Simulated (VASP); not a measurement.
The system is Na.

```xyz
8
Lattice="-4.3381 4.3381 4.3381 4.3381 -4.3381 4.3381 4.3381 4.3381 -4.3381" Properties=species:S:1:pos:R:3 pbc="T T T"
Na    0.8936    0.8936    0.8936
Na   -0.8936    3.4444    0.8936
Na    0.8936   -0.8936    3.4444
Na    3.4444    0.8936   -0.8936
Na    3.4444    3.4444    3.4444
Na    0.8936    5.2317   -0.8936
Na   -0.8936    0.8936    5.2317
Na    5.2317   -0.8936    0.8936
```

* Program: VASP 6.6.1
* Task: relaxation of cell and atoms
* Functional: PBE
* Potentials or basis: VASP PAW PBE potentials, release 64 (Na_pv)
* Cutoff: 600 eV
* k mesh: 6 × 6 × 6
* Occupations: gaussian, width 0.1 eV
* Spin: no spin polarisation

At the start: pressure 0.5 GPa; volume 40.82 Å³/atom.

How do energy, volume and symmetry change on relaxing?

Over 13 steps the energy falls by 31.5 meV/atom and the volume is 42.72 Å³/atom (+4.7 %); space group Ia-3 (No. 206, to 0.1 Å) before, Ia-3d (No. 230, to 0.1 Å).

Step by step:
```csv
step,energy change (eV),largest force (eV/Å),pressure (GPa),volume (Å³)
1,0.0000,0.2396,0.53,326.55
2,-0.0391,0.2120,0.41,332.92
3,-0.1149,0.1454,0.02,352.50
4,-0.1141,0.0588,-0.52,393.94
5,-0.1377,0.1027,-0.18,369.85
6,-0.1528,0.0952,-0.14,366.00
7,-0.1901,0.0777,-0.05,354.62
8,-0.2268,0.0454,0.14,332.57
9,-0.2276,0.0410,0.27,327.27
10,-0.2414,0.0258,0.14,331.58
11,-0.2514,0.0058,0.11,337.95
12,-0.2425,0.0220,-0.18,350.91
13,-0.2524,0.0004,0.01,341.75
```

Final structure:
```
Na
1.0
    -4.40437    4.40437    4.40437
     4.40437   -4.40437    4.40437
     4.40437    4.40437   -4.40437
Na
8
Direct
  0.25092 0.25092 0.25092
  0.50000 0.00000 0.24908
  0.24908 0.50000 0.00000
  0.00000 0.24908 0.50000
  0.74908 0.74908 0.74908
  0.50000 0.00000 0.75092
  0.75092 0.50000 0.00000
  0.00000 0.75092 0.50000
```

Time and hardware: the PBE cell relaxation behind this (8 atoms in its input) took 25 min of wall time on one MPI rank of Intel Xeon 6975P-C (Granite Rapids). Command: `mpirun -np 1 vasp_std > vasp.out`. The host was shared with other jobs.
